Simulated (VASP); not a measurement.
# Re (Cmcm) in VASP: notebook

The runs below take Re through single point, with LDA.

All numbers are computed with VASP 6.6.1; they aren't measurements. Logs are shortened: lines on timing, memory, paths and dates and some standing lists are left out, and cuts for length are marked.

**1. The cell of the first run**

Symmetry: Cmcm, No. 63, orthorhombic system. The conventional cell has a = 2.682 Å, b = 4.933 Å, c = 4.474 Å, α = 90.00°, β = 90.00°, γ = 90.00°. Re (site symmetry m2m) has 12 Re at 2.68 to 2.81 Å within 3.5 Å.

**2. Single point, LDA (strain -0.0300 x Voigt [1, -1, 0, 0, 0, 0])**

File INCAR:

```
SYSTEM = Re
ALGO = Normal ; EDIFF = 1E-6
ENCUT = 560 ; GGA_COMPAT = .FALSE.
ISIF = 2 ; ISMEAR = 0
LASPH = .TRUE. ; LCHARG = .TRUE.
LELF = .TRUE. ; LREAL = .FALSE.
LVHAR = .TRUE. ; LWAVE = .FALSE.
NBANDS = 22 ; NELM = 120
PREC = Accurate ; SIGMA = 0.15
```

File KPOINTS:

```
k-points
0
G
  21 21 12
  0 0 0
```

File POSCAR:

```
Re
1.0
    2.6823762872      0.0000000000      0.0000000000
   -1.3411881436      2.4666971004      0.0000000000
    0.0000000000      0.0000000000      4.4735766300
Re
2
Direct
    0.3333333333      0.6666666667      0.2500000000
    0.6666666667      0.3333333333      0.7500000000
```

Potentials or basis: VASP PAW LDA potentials, release 64 (Re_sv_GW).

The run is started by

```sh
cat potpaw_LDA.64/Re_sv_GW/POTCAR > POTCAR
mpirun -np 1 vasp_std > vasp.out
```

OUTCAR:

```text
SYSTEM = Re
   EDIFF = 1E-6
   ENCUT = 560
   ISIF = 2
   ISMEAR = 0
   LASPH = .TRUE.
   LREAL = .FALSE.
   NELM = 120
   PREC = Accurate

 ion  position               nearest neighbor table
   1  0.333  0.667  0.250-   2 2.73   2 2.73   2 2.73   2 2.73   2 2.78   2 2.78
   2  0.667  0.333  0.750-   1 2.73   1 2.73   1 2.73   1 2.73   1 2.78   1 2.78

  LATTYP: Found a base centered orthorhombic cell.
 ALAT       =     2.6823762872
 B/A-ratio  =     1.8391879709
 C/A-ratio  =     1.6677662457

  Lattice vectors:

 A1 = (   1.3411881436,  -2.4666971004,   0.0000000000)
 A2 = (   1.3411881436,   2.4666971004,   0.0000000000)
 A3 = (   0.0000000000,   0.0000000000,   4.4735766300)

Analysis of symmetry for initial positions (statically):
=====================================================================
 Subroutine PRICEL returns:
 Original cell was already a primitive cell.

 Routine SETGRP: Setting up the symmetry group for a
 base centered orthorhombic supercell.

 Subroutine GETGRP returns: Found  8 space group operations
 (whereof  4 operations were pure point group operations)
 out of a pool of  8 trial point group operations.

The static configuration has the point symmetry C_2h.
 The point group associated with its full space group is D_2h.

Analysis of symmetry for dynamics (positions and initial velocities):
=====================================================================
 Subroutine PRICEL returns:
 Original cell was already a primitive cell.

 Routine SETGRP: Setting up the symmetry group for a
 base centered orthorhombic supercell.

 Subroutine GETGRP returns: Found  8 space group operations
 (whereof  4 operations were pure point group operations)
 out of a pool of  8 trial point group operations.

The dynamic configuration has the point symmetry C_2h.
 The point group associated with its full space group is D_2h.

 Subroutine INISYM returns: Found  8 space group operations
 (whereof  4 operations are pure point group operations),
 and found     1 'primitive' translations

----------------------------------------------------------------------------------------

                                     Primitive cell

  volume of cell :      29.5999

  direct lattice vectors                    reciprocal lattice vectors
     2.682376287  0.000000000  0.000000000     0.372803773  0.202700202  0.000000000
    -1.341188144  2.466697100  0.000000000     0.000000000  0.405400404  0.000000000
     0.000000000  0.000000000  4.473576630     0.000000000  0.000000000  0.223534787

  length of vectors
     2.682376287  2.807735782  4.473576630     0.424346586  0.405400404  0.223534787

  position of ions in fractional coordinates (direct lattice)
     0.333333333  0.666666667  0.250000000
     0.666666667  0.333333333  0.750000000

  ion indices of the primitive-cell ions
   primitive index   ion index
                 1           1
                 2           2

----------------------------------------------------------------------------------------

 KPOINTS: k-points

Automatic generation of k-mesh.
 Grid dimensions read from file:
 generate k-points for:   21   21   12

 Generating k-lattice:

  Cartesian coordinates                     Fractional coordinates (reciprocal lattice)
     0.017752561  0.009652391  0.000000000     0.047619048  0.000000000  0.000000000
     0.000000000  0.019304781  0.000000000     0.000000000  0.047619048  0.000000000
     0.000000000  0.000000000  0.018627899     0.000000000  0.000000000  0.083333333

  Length of vectors
     0.020206980  0.019304781  0.018627899

  Shift w.r.t. Gamma in fractional coordinates (k-lattice)
     0.000000000  0.000000000  0.000000000

 Subroutine IBZKPT returns following result:
 ===========================================

 Found    847 irreducible k-points:

 Following reciprocal coordinates:
            Coordinates               Weight
  0.000000  0.000000  0.000000      1.000000
  0.047619 -0.000000  0.000000      4.000000
  0.095238 -0.000000  0.000000      4.000000
  0.142857 -0.000000  0.000000      4.000000
  0.190476 -0.000000  0.000000      4.000000
  0.238095  0.000000  0.000000      4.000000
[... 16 lines left out ...]
 -0.476190  0.047619  0.000000      4.000000
 -0.428571  0.047619  0.000000      4.000000
 [... further k-points ...]
   k-points           NKPTS =    847   k-points in BZ     NKDIM =    847   number of bands    NBANDS=     22
   number of dos      NEDOS =    301   number of ions     NIONS =      2
   total plane-waves  NPLWV =  20736
   dimension x,y,z NGX =    24 NGY =   24 NGZ =   36
   dimension x,y,z NGXF=    48 NGYF=   48 NGZF=   72
   ions per type =               2
   NGX,Y,Z   is equivalent  to a cutoff of  14.87, 14.21, 13.38 a.u.
   NGXF,Y,Z  is equivalent  to a cutoff of  29.75, 28.42, 26.76 a.u.
 SYSTEM =  Re
   PREC   = accura    normal or accurate (medium, high low for compatibility)
   ISTART =      0    job   : 0-new  1-cont  2-samecut
   ICHARG =      2    charge: 1-file 2-atom 10-const
   ISPIN  =      1    spin polarized calculation?
   LNONCOLLINEAR =      F non collinear calculations
   LSORBIT =      F    spin-orbit coupling
   LASPH  =      T    aspherical Exc in radial PAW
   ENCUT  =  560.0 eV  41.16 Ry    6.42 a.u.   5.18  5.42  8.63*2*pi/ulx,y,z
   NELM   =    120;   NELMIN=  2; NELMDL= -5     # of ELM steps
   EDIFF  = 0.1E-05   stopping-criterion for ELM
   LREAL  =      F    real-space projection
   EDIFFG = 0.1E-04   stopping-criterion for IOM
   NSW    =      0    number of steps for IOM
   IBRION =     -1    ionic relax: 0-MD 1-quasi-New 2-CG
   NFREE  =      0    steps in history (QN), initial steepest desc. (CG)
   ISIF   =      2    stress and relaxation
   ISYM   =      2    0-nonsym 1-usesym 2-fastsym
   POTIM  = 0.5000    time-step for ionic-motion
   TEBEG  =    0.0;   TEEND  =   0.0 temperature during run
   PSTRESS=    0.0 pullay stress
   NELECT =      30.0000    total number of electrons
   NUPDOWN=      -1.0000    fix difference up-down
   EMIN   =  10.00;   EMAX   =-10.00  energy-range for DOS
   EFERMI =   0.00;   METHOD = LEGACY
   ISMEAR =     0;   SIGMA  =   0.15  broadening in eV -4-tet -1-fermi 0-gaus
   EFERMI_NEDOS =   21; number of points for ismear=-14 and -15
   IALGO  =     38    algorithm
   IMIX   =      4    mixing-type and parameters
     AMIX     =   0.40;   BMIX     =  1.00
     AMIX_MAG =   1.60;   BMIX_MAG =  1.00
  volume/ion in A,a.u.               =      14.80        99.88
  Fermi-wavevector in a.u.,A,eV,Ry     =   1.644442  3.107544 36.792713  2.704188
  Thomas-Fermi vector in A             =   2.734407
   LORBIT       =      0    0 simple, 1 ext, 2 COOP (PROOUT), +10 PAW based schemes
   GGA     = CA    functional components
   LHFCALC =     F    Hartree Fock is set to
   AEXX    =    0.0000 exact exchange contribution
   IVDW    =     0    specifies the selected vdW correction
   LEPSILON=     F    determine dielectric tensor
   LRPA    =     F    only Hartree local field effects (RPA)
 non-spin polarized calculation
 Gauss-broadening in eV      SIGMA  =   0.15
  energy-cutoff  :      560.00
  volume of cell :       29.60
 maximum number of plane-waves:       912
 NGX is ok and might be reduce to    24

 number of electron      30.0000002 magnetization

 Free energy of the ion-electron system (eV)
  ---------------------------------------------------
  ext. energy  EPLUGINS =         0.00000000
  ---------------------------------------------------
  free energy    TOTEN  =       -30.67614725 eV

  energy without entropy =      -30.65694400  energy(sigma->0) =      -30.66654563

 E-fermi :  12.7108     XC(G=0): -14.3844

 val. band max:       12.7098501957   @ k =   0.4286   0.1429   0.2500
 cond. band min:      12.7138662838   @ k =  -0.3810   0.0952   0.5000
 fundamental gap:      0.0040160881
 Fermi energy:        12.7108266476

 k-point     1 :       0.0000    0.0000    0.0000
  band No.  band energies     occupation
      1     -66.7678      2.00000
      2     -66.6458      2.00000
      3     -29.4499      2.00000
      4     -28.4673      2.00000
      5     -28.3345      2.00000
      6     -28.2968      2.00000
[... 14 lines left out ...]
     21      22.5522      0.00000
     22      26.2286      0.00000

 k-point     2 :       0.0476   -0.0000    0.0000
  band No.  band energies     occupation
      1     -66.7651      2.00000
      2     -66.6445      2.00000
      3     -29.4408      2.00000
      4     -28.4754      2.00000
      5     -28.3588      2.00000
      6     -28.2994      2.00000
[... 14 lines left out ...]
     21      22.5578      0.00000
     22      26.4615      0.00000

 k-point     3 :       0.0952   -0.0000    0.0000
  band No.  band energies     occupation
      1     -66.7577      2.00000
      2     -66.6408      2.00000
      3     -29.4137      2.00000
      4     -28.5020      2.00000
      5     -28.4205      2.00000
      6     -28.3204      2.00000
[... 14 lines left out ...]
     21      22.5504      0.00000
     22      27.1250      0.00000

 k-point     4 :       0.1429   -0.0000    0.0000
  band No.  band energies     occupation
      1     -66.7461      2.00000
      2     -66.6352      2.00000
      3     -29.3700      2.00000
      4     -28.5669      2.00000
      5     -28.4894      2.00000
      6     -28.3928      2.00000
[... 14 lines left out ...]
     21      22.4834      0.00000
     22      28.1046      0.00000

 k-point     5 :       0.1905   -0.0000    0.0000
  band No.  band energies     occupation
      1     -66.7310      2.00000
      2     -66.6284      2.00000
      3     -29.3115      2.00000
      4     -28.6855      2.00000
      5     -28.5388      2.00000
      6     -28.5151      2.00000
[... 14 lines left out ...]
     21      22.3335      0.00000
     22      29.0128      0.00000

 k-point     6 :       0.2381    0.0000    0.0000
  band No.  band energies     occupation
      1     -66.7136      2.00000
      2     -66.6210      2.00000
      3     -29.2411      2.00000
      4     -28.8284      2.00000
      5     -28.6579      2.00000
      6     -28.5816      2.00000
[... 14 lines left out ...]
     21      22.1203      0.00000
     22      28.3341      0.00000

 k-point     7 :       0.2857    0.0000    0.0000
  band No.  band energies     occupation
      1     -66.6951      2.00000
      2     -66.6142      2.00000
      3     -29.1624      2.00000
      4     -28.9753      2.00000
      5     -28.8011      2.00000
      6     -28.6232      2.00000
[... 324 lines left out ...]
      6     -28.7203      2.00000
[... 14 lines left out ...]
     21      22.7917      0.00000
     22      24.6273      0.00000

 k-point    21 :       0.4286    0.0476    0.0000
  band No.  band energies     occupation
      1     -66.6429      2.00000
      2     -66.6044      2.00000
      3     -29.3228      2.00000
      4     -29.1265      2.00000
      5     -28.8995      2.00000
      6     -28.7341      2.00000
[... 14 lines left out ...]
     21      22.6374      0.00000
     22      24.2000      0.00000

 k-point    22 :       0.4762    0.0476    0.0000
  band No.  band energies     occupation
      1     -66.6382      2.00000
      2     -66.6042      2.00000
      3     -29.3502      2.00000
      4     -29.1564      2.00000
      5     -28.8725      2.00000
      6     -28.7351      2.00000
[... 14 lines left out ...]
     21      23.1273      0.00000
     22      24.0009      0.00000

 k-point    23 :      -0.4762    0.0476    0.0000
  band No.  band energies     occupation
      1     -66.6414      2.00000
      2     -66.6037      2.00000
      3     -29.3349      2.00000
      4     -29.1476      2.00000
      5     -28.8940      2.00000
      6     -28.7241      2.00000
[... 14 lines left out ...]
     21      22.8353      0.00000
     22      24.5598      0.00000

 k-point    24 :      -0.4286    0.0476    0.0000
  band No.  band energies     occupation
      1     -66.6514      2.00000
      2     -66.6038      2.00000
      3     -29.2784      2.00000
      4     -29.1006      2.00000
      5     -28.9526      2.00000
      6     -28.7018      2.00000
[... 14 lines left out ...]
     21      22.8618      0.00000
     22      24.6450      0.00000

 [... further k-points ...]

------------------------ aborting loop because EDIFF is reached ----------------------------------------

  FORCE on cell =-STRESS in cart. coord.  units (eV):
  Direction    XX          YY          ZZ          XY          YZ          ZX
  --------------------------------------------------------------------------------------
  -------------------------------------------------------------------------------------
  Total        0.1233619     -3.9419223     -2.4313403      0.0000000     -0.0000000      0.0000000
  in kB        6.6773036   -213.3674836   -131.6030417      0.0000000     -0.0000000      0.0000000
  external PRESSURE =    -112.7644072 kB  Pullay stress =       0.0000000 kB

 VOLUME and BASIS-vectors are now :
 -----------------------------------------------------------------------------
  energy-cutoff  :      560.00
  volume of cell :       29.60
      direct lattice vectors                 reciprocal lattice vectors
     2.682376287  0.000000000  0.000000000     0.372803773  0.202700202  0.000000000
    -1.341188144  2.466697100  0.000000000     0.000000000  0.405400404  0.000000000
     0.000000000  0.000000000  4.473576630     0.000000000  0.000000000  0.223534787

 POSITION                                       TOTAL-FORCE (eV/Angst)
 -----------------------------------------------------------------------------------
     -0.00000      1.64446      1.11839         0.000000      0.182145      0.000000
      1.34119      0.82223      3.35518         0.000000     -0.182145      0.000000
 -----------------------------------------------------------------------------------
    total drift:                               -0.000000      0.000000     -0.000000

  FREE ENERGIE OF THE ION-ELECTRON SYSTEM (eV)
  ---------------------------------------------------
  free  energy   TOTEN  =       -30.6761472506 eV

  energy  without entropy=      -30.6569440013  energy(sigma->0) =      -30.66654563
```

Wall time 9.1 min (1 thread of Intel Xeon Platinum 8259CL at 2.50GHz (Skylake/Cascade Lake), shared host); peak memory 0.58 GiB.

Results:

```
Free energy            : -30.6761 eV
Pressure               : -11.3 GPa
Largest force          : 0.182 eV/Å
Band gap on the k mesh : zero (bands 15 and 16 overlap by 3.09 eV)
```

Forces on the atoms (eV/Å):
```
Re   0.000  0.182  0.000
Re   0.000 -0.182  0.000
```

Stress tensor (GPa, compression positive):
```
  0.67   0.00   0.00
  0.00 -21.34   0.00
  0.00   0.00 -13.16
```

Caveat: the cell differs from its parent crystal (strain -0.0300 x Voigt [1, -1, 0, 0, 0, 0]); the stress differs along the axes, from -21 to 1 GPa; spin-orbit coupling is left out, which moves the levels of the heavy elements.

**3. Single point, LDA (strain +0.0150 x Voigt [1, -1, 0, 0, 0, 0])**

File INCAR:

```
SYSTEM = Re
PREC = Accurate ; ENCUT = 560
EDIFF = 1E-6 ; ISMEAR = 0
SIGMA = 0.15 ; LREAL = .False.
LASPH = .True. ; NELM = 120
ALGO = Normal ; ISIF = 2
LWAVE = .False. ; LCHARG = .True.
LELF = .True. ; LVHAR = .True.
NBANDS = 22 ; GGA_COMPAT = .False.
```

File KPOINTS:

```
Automatic mesh
0
Gamma
  21 21 12
  0 0 0
```

File POSCAR:

```
Re
1.0
    2.8068164242      0.0000000000      0.0000000000
   -1.4034082121      2.3589287805      0.0000000000
    0.0000000000      0.0000000000      4.4735766300
Re
2
Direct
    0.3333333333      0.6666666667      0.2500000000
    0.6666666667      0.3333333333      0.7500000000
```

Potentials or basis: VASP PAW LDA potentials, release 64 (Re_sv_GW).

The run is started by

```sh
cat potpaw_LDA.64/Re_sv_GW/POTCAR > POTCAR
mpirun -np 1 vasp_std > vasp.out
```

Run time: 2.7 min. Hardware: 1 thread of Intel Xeon 6975P-C (Granite Rapids), shared host; peak memory 0.58 GiB.

It converged, with:

```yaml
Free_energy: -30.7215 eV
Pressure: -12.3 GPa
Largest_force: 0.087 eV/Å
Band_gap_on_the_k_mesh: zero (bands 15 and 16 overlap by 3.22 eV)
```

Forces on the atoms (eV/Å):
```
Re   0.000 -0.087  0.000
Re   0.000  0.087  0.000
```

Stress tensor (GPa, compression positive):
```
-16.89   0.00   0.00
  0.00  -6.31   0.00
  0.00   0.00 -13.59
```

Levels at points of the mesh, in eV from the Fermi level:
| k point | band 12 | band 13 | band 14 | band 15 | band 16 | band 17 | band 18 | band 19 |
| --- | --- | --- | --- | --- | --- | --- | --- | --- |
| (0.00, 0.00, 0.00) | -1.61 | -1.24 | -1.07 | -0.44 | 0.09 | 0.27 | 0.71 | 3.22 |
| (0.00, 0.00, 0.50) | -2.36 | -2.00 | -2.00 | -1.40 | -1.40 | 2.40 | 2.40 | 2.62 |

Caveat: the cell differs from its parent crystal (strain +0.0150 x Voigt [1, -1, 0, 0, 0, 0]); the stress differs along the axes, from -17 to -6 GPa; spin-orbit coupling is left out, which moves the levels of the heavy elements.
